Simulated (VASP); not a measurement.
RaSe:

```xyz
2
Lattice="0.0000 3.7645 3.7645 3.7645 0.0000 3.7645 3.7645 3.7645 0.0000" Properties=species:S:1:pos:R:3 pbc="T T T"
Ra    0.0000    0.0000    0.0000
Se    1.8823    1.8823    1.8823
```

Base run:

| Property | Result |
| --- | --- |
| Program | VASP 6.6.1 |
| Functional | LDA |
| Potentials or basis | VASP PAW LDA potentials, release 64 (Ra_sv, Se) |
| Cutoff | 500 eV |
| k mesh | 8 × 8 × 8 |
| Occupations | gaussian, width 0.05 eV |
| Spin | no spin polarisation |

Its results: band gap on the k mesh 1.71 eV (least direct gap 2.34 eV); pressure -1.7 GPa.

**Question.** The run is repeated on the same cell with these changes: functional from LDA to PBE; potentials or basis from VASP PAW LDA potentials, release 64 (Ra_sv, Se) to VASP PAW PBE potentials, release 64 (Ra_sv, Se). What comes out?

**Answer.** Band gap on the k mesh 1.98 eV (least direct gap 2.59 eV); pressure 0.0 GPa.

Caveats: spin-orbit coupling is left out, which moves the levels of the heavy elements.

A k mesh can miss the band edges.

Wall time of the runs with 2 atoms in the input: LDA single point, 1.8 min; PBE single point, 2.4 min. They ran on one MPI rank of Intel Xeon 8259CL. Launch command: `mpirun -np 1 vasp_std > vasp.out`. Each time covers all that its run computed. The hosts were shared, so the times are rough.
